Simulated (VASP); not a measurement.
# K3Zn4F12 (a cell with a defect) in VASP: a series of runs

K3Zn4F12 (a cell with a defect) is run at these levels: PBEsol; tasks: single point.

Program: VASP 6.6.1. These are calculated values, not measurements. Logs are shortened: lines on timing, memory, paths and dates and some standing lists are left out, and cuts for length are marked.

## Step 1: The cell of the first run

The cell holds a defect, 19 atoms: a = 7.019 Å, b = 7.019 Å, c = 7.019 Å, α = 109.47°, β = 109.47°, γ = 109.47°.

## Step 2: Single point, PBEsol

Input file INCAR:

```
SYSTEM = K3Zn4F12
PREC = Accurate
ENCUT = 520
EDIFF = 1E-7
ISMEAR = 0
SIGMA = 0.05
LREAL = Auto
LASPH = .TRUE.
NELM = 60
ALGO = Normal
ISIF = 2
LWAVE = .FALSE.
LCHARG = .FALSE.
GGA = PS
NBANDS = 94
NELECT = 160.0
```

Input file KPOINTS:

```
Automatic mesh
0
G
  4 4 4
  0 0 0
```

Input file POSCAR:

```
K3Zn4F12
1.0
   -4.0521678200      4.0521678200      4.0521678200
    4.0521678200     -4.0521678200      4.0521678200
    4.0521678200      4.0521678200     -4.0521678200
K Zn F
3 4 12
Direct
   -0.3791849371      0.1208150851      0.5000000222
   -0.0023046923     -0.0023046923      0.0000000000
    0.4976953299      0.4976953299      0.0000000000
    0.4922461479      0.5094117746      0.5000000222
    0.0094117523     -0.0077538743      0.5000000222
    0.0094117523      0.5094117746      0.0171656267
    0.4922461479     -0.0077538743     -0.0171656267
    0.7413980944      0.7608296687      0.5000000222
    0.2608297699      0.2413981956      0.5000000222
    0.2608296465      0.7608296687      0.0194315743
    0.7413980944      0.2413980722     -0.0194315743
    0.4803937266      0.2540285955      0.2263651311
   -0.0078936760      0.7462272379      0.2458791304
    0.0276634643      0.2540285955      0.7736349133
    0.5003481075      0.7462272379      0.7541209140
    0.7540286177      0.5276634866      0.7736349133
    0.2462272157      0.0003480853      0.7541209140
    0.2462272157      0.4921063462      0.2458791304
    0.7540286177     -0.0196062956      0.2263651311
```

Potentials or basis: VASP PAW PBE potentials, release 64 (K_sv, Zn, F).

Started as:

```sh
> cat potpaw_PBE.64/K_sv/POTCAR potpaw_PBE.64/Zn/POTCAR potpaw_PBE.64/F/POTCAR > POTCAR
> mpirun -np 1 vasp_std > vasp.out
```

OUTCAR:

```text
SYSTEM = K3Zn4F12
   PREC = Accurate
   ENCUT = 520
   EDIFF = 1E-7
   ISMEAR = 0
   LREAL = Auto
   LASPH = .TRUE.
   NELM = 60
   ISIF = 2
   GGA = PS
   NELECT = 160.0

 ion  position               nearest neighbor table
   1  0.621  0.121  0.500-  12 2.47  16 2.47  14 2.47  19 2.47   6 3.15   4 3.15   5 3.15   7 3.15

   2  0.998  0.998  0.000-  16 2.70  19 2.70  14 2.77  12 2.77  17 2.83  18 2.83  13 2.85  15 2.85

   3  0.498  0.498  0.000-  12 2.70  14 2.70  16 2.77  19 2.77  15 2.83  13 2.83  18 2.85  17 2.85

   4  0.492  0.509  0.500-  15 1.96  18 1.96   8 2.03   9 2.03  12 2.10  16 2.10   1 3.15
   5  0.009  0.992  0.500-  13 1.96  17 1.96   9 2.03   8 2.03  19 2.10  14 2.10   1 3.15
   6  0.009  0.509  0.017-  13 1.96  18 1.96  10 2.03  11 2.03  16 2.10  14 2.10   1 3.15
   7  0.492  0.992  0.983-  15 1.96  17 1.96  11 2.03  10 2.03  12 2.10  19 2.10   1 3.15
   8  0.741  0.761  0.500-   4 2.03   5 2.03
   9  0.261  0.241  0.500-   5 2.03   4 2.03
  10  0.261  0.761  0.019-   6 2.03   7 2.03
  11  0.741  0.241  0.981-   7 2.03   6 2.03
  12  0.480  0.254  0.226-   4 2.10   7 2.10   1 2.47   3 2.70   2 2.77
  13  0.992  0.746  0.246-   5 1.96   6 1.96   3 2.83   2 2.85
  14  0.028  0.254  0.774-   6 2.10   5 2.10   1 2.47   3 2.70   2 2.77
  15  0.500  0.746  0.754-   7 1.96   4 1.96   3 2.83   2 2.85
  16  0.754  0.528  0.774-   6 2.10   4 2.10   1 2.47   2 2.70   3 2.77
  17  0.246  0.000  0.754-   7 1.96   5 1.96   2 2.83   3 2.85
  18  0.246  0.492  0.246-   6 1.96   4 1.96   2 2.83   3 2.85
  19  0.754  0.980  0.226-   5 2.10   7 2.10   1 2.47   2 2.70   3 2.77

  LATTYP: Found a body centered cubic cell.
 ALAT       =     8.1043356400

  Lattice vectors:

 A1 = (  -4.0521678200,   4.0521678200,   4.0521678200)
 A2 = (   4.0521678200,  -4.0521678200,   4.0521678200)
 A3 = (   4.0521678200,   4.0521678200,  -4.0521678200)

Analysis of symmetry for initial positions (statically):
=====================================================================
 Subroutine PRICEL returns:
 Original cell was already a primitive cell.

 Routine SETGRP: Setting up the symmetry group for a
 body centered cubic supercell.

 Subroutine GETGRP returns: Found  8 space group operations
 (whereof  4 operations were pure point group operations)
 out of a pool of 48 trial point group operations.

The static configuration has the point symmetry C_2v.
 The point group associated with its full space group is C_4v.

Analysis of symmetry for dynamics (positions and initial velocities):
=====================================================================
 Subroutine PRICEL returns:
 Original cell was already a primitive cell.

 Routine SETGRP: Setting up the symmetry group for a
 body centered cubic supercell.

 Subroutine GETGRP returns: Found  8 space group operations
 (whereof  4 operations were pure point group operations)
 out of a pool of 48 trial point group operations.

The dynamic configuration has the point symmetry C_2v.
 The point group associated with its full space group is C_4v.

 Subroutine INISYM returns: Found  8 space group operations
 (whereof  4 operations are pure point group operations),
 and found     1 'primitive' translations

----------------------------------------------------------------------------------------

                                     Primitive cell

  volume of cell :     266.1474

  direct lattice vectors                    reciprocal lattice vectors
    -4.052167820  4.052167820  4.052167820     0.000000000  0.123390743  0.123390743
     4.052167820 -4.052167820  4.052167820     0.123390743  0.000000000  0.123390743
     4.052167820  4.052167820 -4.052167820     0.123390743  0.123390743  0.000000000

  length of vectors
     7.018560545  7.018560545  7.018560545     0.174500863  0.174500863  0.174500863

  position of ions in fractional coordinates (direct lattice)
     0.620815063  0.120815085  0.500000022
     0.997695308  0.997695308  0.000000000
     0.497695330  0.497695330  0.000000000
     0.492246148  0.509411775  0.500000022
     0.009411752  0.992246126  0.500000022
     0.009411752  0.509411775  0.017165627
[... 11 lines left out ...]
     0.246227216  0.492106346  0.245879130
     0.754028618  0.980393704  0.226365131

  ion indices of the primitive-cell ions
   primitive index   ion index
                 1           1
                 2           2
                 3           3
                 4           4
                 5           5
                 6           6
[... 11 lines left out ...]
                18          18
                19          19

----------------------------------------------------------------------------------------

 KPOINTS: Automatic mesh

Automatic generation of k-mesh.
 Grid dimensions read from file:
 generate k-points for:    4    4    4

 Generating k-lattice:

  Cartesian coordinates                     Fractional coordinates (reciprocal lattice)
     0.000000000  0.030847686  0.030847686     0.250000000  0.000000000  0.000000000
     0.030847686  0.000000000  0.030847686     0.000000000  0.250000000  0.000000000
     0.030847686  0.030847686  0.000000000     0.000000000  0.000000000  0.250000000

  Length of vectors
     0.043625216  0.043625216  0.043625216

  Shift w.r.t. Gamma in fractional coordinates (k-lattice)
     0.000000000  0.000000000  0.000000000

 Subroutine IBZKPT returns following result:
 ===========================================

 Found     13 irreducible k-points:

 Following reciprocal coordinates:
            Coordinates               Weight
  0.000000  0.000000  0.000000      1.000000
  0.250000  0.000000  0.000000      8.000000
  0.000000  0.000000  0.250000      4.000000
  0.500000  0.000000  0.000000      4.000000
  0.000000  0.000000  0.500000      2.000000
  0.250000  0.250000  0.000000      8.000000
  0.000000  0.250000  0.250000     16.000000
  0.250000  0.250000  0.250000      2.000000
 -0.250000  0.250000  0.250000      4.000000
  0.250000  0.250000 -0.250000      2.000000
  0.500000  0.500000  0.250000      4.000000
  0.250000  0.500000  0.500000      8.000000
  0.500000  0.500000  0.500000      1.000000
   k-points           NKPTS =     13   k-points in BZ     NKDIM =     13   number of bands    NBANDS=     94
   number of dos      NEDOS =    301   number of ions     NIONS =     19
   total plane-waves  NPLWV = 157464
   dimension x,y,z NGX =    54 NGY =   54 NGZ =   54
   dimension x,y,z NGXF=   108 NGYF=  108 NGZF=  108
   ions per type =               3   4  12
   NGX,Y,Z   is equivalent  to a cutoff of  12.79, 12.79, 12.79 a.u.
   NGXF,Y,Z  is equivalent  to a cutoff of  25.58, 25.58, 25.58 a.u.
 SYSTEM =  K3Zn4F12
   PREC   = accura    normal or accurate (medium, high low for compatibility)
   ISTART =      0    job   : 0-new  1-cont  2-samecut
   ICHARG =      2    charge: 1-file 2-atom 10-const
   ISPIN  =      1    spin polarized calculation?
   LNONCOLLINEAR =      F non collinear calculations
   LSORBIT =      F    spin-orbit coupling
   LASPH  =      T    aspherical Exc in radial PAW
   ENCUT  =  520.0 eV  38.22 Ry    6.18 a.u.  13.05 13.05 13.05*2*pi/ulx,y,z
   NELM   =     60;   NELMIN=  2; NELMDL= -5     # of ELM steps
   EDIFF  = 0.1E-06   stopping-criterion for ELM
   LREAL  =      T    real-space projection
   EDIFFG = 0.1E-05   stopping-criterion for IOM
   NSW    =      0    number of steps for IOM
   IBRION =     -1    ionic relax: 0-MD 1-quasi-New 2-CG
   NFREE  =      0    steps in history (QN), initial steepest desc. (CG)
   ISIF   =      2    stress and relaxation
   ISYM   =      2    0-nonsym 1-usesym 2-fastsym
   POTIM  = 0.5000    time-step for ionic-motion
   TEBEG  =    0.0;   TEEND  =   0.0 temperature during run
   PSTRESS=    0.0 pullay stress
   NELECT =     160.0000    total number of electrons
   NUPDOWN=      -1.0000    fix difference up-down
   EMIN   =  10.00;   EMAX   =-10.00  energy-range for DOS
   EFERMI =   0.00;   METHOD = LEGACY
   ISMEAR =     0;   SIGMA  =   0.05  broadening in eV -4-tet -1-fermi 0-gaus
   EFERMI_NEDOS =   21; number of points for ismear=-14 and -15
   IALGO  =     38    algorithm
   IMIX   =      4    mixing-type and parameters
     AMIX     =   0.40;   BMIX     =  1.00
     AMIX_MAG =   1.60;   BMIX_MAG =  1.00
  volume/ion in A,a.u.               =      14.01        94.53
  Fermi-wavevector in a.u.,A,eV,Ry     =   1.381680  2.610996 25.974053  1.909039
  Thomas-Fermi vector in A             =   2.506442
   LORBIT       =      0    0 simple, 1 ext, 2 COOP (PROOUT), +10 PAW based schemes
   GGA     = PS    functional components
   LHFCALC =     F    Hartree Fock is set to
   AEXX    =    0.0000 exact exchange contribution
   IVDW    =     0    specifies the selected vdW correction
   LEPSILON=     F    determine dielectric tensor
   LRPA    =     F    only Hartree local field effects (RPA)
 non-spin polarized calculation
 Gauss-broadening in eV      SIGMA  =   0.05
  energy-cutoff  :      520.00
  volume of cell :      266.15
 maximum number of plane-waves:      7256
 NGX is ok and might be reduce to    54

 number of electron     159.9999988 magnetization

 Free energy of the ion-electron system (eV)
  ---------------------------------------------------
  ext. energy  EPLUGINS =         0.00000000
  ---------------------------------------------------
  free energy    TOTEN  =       -79.72290192 eV

  energy without entropy =      -79.72290192  energy(sigma->0) =      -79.72290192

 E-fermi :  -1.2742     XC(G=0):  -9.6326

 val. band max:       -1.4890384842   @ k =   0.5000   0.5000   0.5000
 cond. band min:       2.1653919613   @ k =   0.0000   0.0000   0.0000
 fundamental gap:      3.6544304455
 Fermi energy:        -1.2742274499

 k-point     1 :       0.0000    0.0000    0.0000
  band No.  band energies     occupation
      1     -28.4892      2.00000
      2     -28.2965      2.00000
      3     -28.2738      2.00000
      4     -22.9151      2.00000
      5     -22.5652      2.00000
      6     -22.5421      2.00000
[... 84 lines left out ...]
     91       8.4752      0.00000
     92       8.4752      0.00000

 k-point     2 :       0.2500    0.0000    0.0000
  band No.  band energies     occupation
      1     -28.4885      2.00000
      2     -28.2935      2.00000
      3     -28.2773      2.00000
      4     -22.8798      2.00000
      5     -22.6522      2.00000
      6     -22.5713      2.00000
[... 1034 lines left out ...]
     91       8.4996      0.00000
     92       8.6628      0.00000

 k-point    13 :       0.5000    0.5000    0.5000
  band No.  band energies     occupation
      1     -28.4875      2.00000
      2     -28.2949      2.00000
      3     -28.2761      2.00000
      4     -22.7892      2.00000
      5     -22.7264      2.00000
      6     -22.7264      2.00000
[... 84 lines left out ...]
     91       8.7080      0.00000
     92       8.8054      0.00000
 [bands above 92 left out]

------------------------ aborting loop because EDIFF is reached ----------------------------------------

  FORCE on cell =-STRESS in cart. coord.  units (eV):
  Direction    XX          YY          ZZ          XY          YZ          ZX
  --------------------------------------------------------------------------------------
  -------------------------------------------------------------------------------------
  Total        8.2608897      8.2608897      4.7064023      0.0000000      0.0000000      0.0000000
  in kB       49.7296206     49.7296206     28.3320087      0.0000000      0.0000000      0.0000000
  external PRESSURE =      42.5970833 kB  Pullay stress =       0.0000000 kB

 VOLUME and BASIS-vectors are now :
 -----------------------------------------------------------------------------
  energy-cutoff  :      520.00
  volume of cell :      266.15
      direct lattice vectors                 reciprocal lattice vectors
    -4.052167820  4.052167820  4.052167820     0.000000000  0.123390743  0.123390743
     4.052167820 -4.052167820  4.052167820     0.123390743  0.000000000  0.123390743
     4.052167820  4.052167820 -4.052167820     0.123390743  0.123390743  0.000000000

 POSITION                                       TOTAL-FORCE (eV/Angst)
 -----------------------------------------------------------------------------------
      0.00000      4.05217      0.97913        -0.000000      0.000000     -1.171337
      0.00000      0.00000      8.08566        -0.000000      0.000000      0.057055
      0.00000      0.00000      4.03349         0.000000      0.000000      0.057055
      2.09564      1.95653      2.03280        -0.098663      0.098663      0.080341
      6.00869     -1.95653      2.03280         0.098663     -0.098663      0.080341
      2.09564     -1.95653      2.03280        -0.098663     -0.098663      0.080341
[... 11 lines left out ...]
      1.99269     -0.00000      1.99551        -0.031773      0.000000      0.015609
      1.83454      0.00000      6.11090         0.144231     -0.000000      0.090262
 -----------------------------------------------------------------------------------
    total drift:                               -0.001514     -0.001538      0.015285

  FREE ENERGIE OF THE ION-ELECTRON SYSTEM (eV)
  ---------------------------------------------------
  free  energy   TOTEN  =       -79.7229019196 eV

  energy  without entropy=      -79.7229019195  energy(sigma->0) =      -79.72290192
```

Wall time 7.9 min (1 thread of Intel Xeon 6975P-C (Granite Rapids), shared host); peak memory 0.5 GiB.

What came out:

```yaml
Free_energy: -79.7229 eV
Largest_force: 1.171 eV/Å
```

Forces on the atoms (eV/Å):
```
K    0.000  0.000 -1.171
K    0.000  0.000  0.057
K    0.000  0.000  0.057
Zn  -0.099  0.099  0.080
Zn   0.099 -0.099  0.080
Zn  -0.099 -0.099  0.080
Zn   0.099  0.099  0.080
F    0.104 -0.104  0.078
F   -0.104  0.104  0.078
F    0.104  0.104  0.078
F   -0.104 -0.104  0.078
F    0.000  0.144  0.090
F    0.000 -0.032  0.016
F    0.000 -0.144  0.090
F    0.000  0.032  0.016
F   -0.144  0.000  0.090
F    0.032  0.000  0.016
F   -0.032  0.000  0.016
F    0.144  0.000  0.090
```

Levels at points of the mesh, in eV from the Fermi level:
| k point | band 77 | band 78 | band 79 | band 80 | band 81 | band 82 | band 83 | band 84 |
| --- | --- | --- | --- | --- | --- | --- | --- | --- |
| (0.00, 0.00, 0.00) | -1.55 | -0.23 | -0.23 | -0.22 | 3.44 | 7.58 | 7.85 | 7.85 |
| (0.50, 0.00, 0.00) | -1.23 | -1.11 | -0.76 | -0.69 | 5.34 | 5.43 | 7.07 | 7.25 |
| (0.00, 0.00, 0.50) | -1.15 | -1.14 | -0.75 | -0.67 | 5.35 | 5.40 | 7.16 | 7.28 |
| (0.50, 0.50, 0.50) | -1.54 | -1.54 | -0.23 | -0.21 | 6.14 | 6.14 | 6.19 | 7.42 |

Caveat: the cell carries a net charge on a neutralising background, which shifts energy and pressure; the cell is charged against a uniform background, so pressure and absolute levels hang on convention; the PAW data sets were made with another functional, which shifts forces and pressure a little.

(Part 1 of 2 ends here.)
